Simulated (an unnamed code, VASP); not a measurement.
**GaN in VASP and in the unnamed code**

The input POSCAR:

```
GaN
1.0
   -3.1799996605      0.0000000000      0.0000000000
   -1.5899998302     -2.7539604900      0.0000000000
   -3.9748405756     -2.2948752764     10.3320000000
Ga N
4 4
Direct
   -0.4218447917     -0.4218447917      0.9062500000
   -0.0051947917     -0.0051947917      0.4062500000
    0.5364635417      0.5364635417      0.1562500000
    0.1198135417      0.1198135417      0.6562500000
    0.2552114583      0.2552114583      0.0937500000
   -0.1614385417     -0.1614385417      0.5937500000
    0.3802197917      0.3802197917      0.3437500000
   -0.0364302083     -0.0364302083      0.8437500000
```

INCAR.step1

```
SYSTEM = GaN
ALGO = Normal ; EDIFF = 1E-4
ENCUT = 520 ; GGA = PE
ISMEAR = 0 ; LASPH = .TRUE.
LCHARG = .FALSE. ; LREAL = .FALSE.
LWAVE = .TRUE. ; NBANDS = 46
NELM = 100 ; PREC = Accurate
SIGMA = 0.05
```

INCAR.step2

```
SYSTEM = GaN
ALGO = Normal ; EDIFF = 1E-6
ENCUT = 520 ; ISIF = 2
ISMEAR = 0 ; ISTART = 1
LASPH = .TRUE. ; LCHARG = .FALSE.
LMIXTAU = .TRUE. ; LREAL = .FALSE.
LWAVE = .FALSE. ; METAGGA = R2SCAN
NBANDS = 46 ; NELM = 100
PREC = Accurate ; SIGMA = 0.05
```

Contents of KPOINTS:

```
k-points
0
G
  10 10 3
  0 0 0
```

Input for the unnamed code:

```yaml
crystal:
  lattice:
    - [-3.1799996605, 0.0, 0.0]
    - [-1.5899998302, -2.75396049, 0.0]
    - [-3.9748405756, -2.2948752764, 10.332]
  atoms:
    - { symbol: Ga, position: [-0.4218447917, -0.4218447917, 0.90625] }
    - { symbol: Ga, position: [-0.0051947917, -0.0051947917, 0.40625] }
    - { symbol: Ga, position: [0.5364635417, 0.5364635417, 0.15625] }
    - { symbol: Ga, position: [0.1198135417, 0.1198135417, 0.65625] }
    - { symbol: "N", position: [0.2552114583, 0.2552114583, 0.09375] }
    - { symbol: "N", position: [-0.1614385417, -0.1614385417, 0.59375] }
    - { symbol: "N", position: [0.3802197917, 0.3802197917, 0.34375] }
    - { symbol: "N", position: [-0.0364302083, -0.0364302083, 0.84375] }
basis:
  ecutwfc: 500
kpoints:
  mp_grid: { grid: [10, 10, 3] }
hamiltonian:
  xc: r2scan
scf:
  occupations: { method: gaussian, width: 0.05 }
output:
  forces: true
  stress: true
  eigenvalues: true
```

Alike in both runs: task single point; functional r2SCAN; k mesh 10 × 10 × 3; occupations gaussian, width 0.05 eV; no spin polarisation.

|  | VASP | unnamed code |
| --- | --- | --- |
| version | VASP 6.6.1 | unnamed code |
| potentials or method | VASP PAW PBE potentials, release 64 (Ga_d, N), cutoff 520 eV | scalar-relativistic, plane waves, PAW |
| valence electrons in the cell | 72 | 72 |

|  | VASP | unnamed code | unnamed code less VASP |
| --- | --- | --- | --- |
| gap on the k mesh at the Fermi level (eV) | 1.97 | 1.98 | +0.007 |
| least direct gap on the mesh (eV) | 1.97 | 1.98 | +0.007 |
| pressure (GPa) | 0.9 | -0.1 | -1.07 |
| traceless stress, the component that is largest in VASP (GPa) | -4.75 | -4.81 | -0.054 |
| rms of the force components (eV/Å) | 0.386 | 0.385 | -0.0001 |

VASP's potentials were made for PBE, not for r2SCAN. Atom by atom the forces differ by 0.012 eV/Å (rms over components). The functional is the same, so the differences come from potentials, cutoffs and numerics.

Time and hardware:

- unnamed code: 48 s of wall time on 2 threads of a virtual AMD Turin (Zen 5), started by `dft run input.yaml --threads 2 --pin off --max-ram 5120MiB --backend cpu --events-out ev --progress --plain --runs-dir out`.

Each run was timed once on a shared host, so it is rough. A run may also have computed things that aren't shown. The unnamed code was a development build. These times show the scale of the cost.
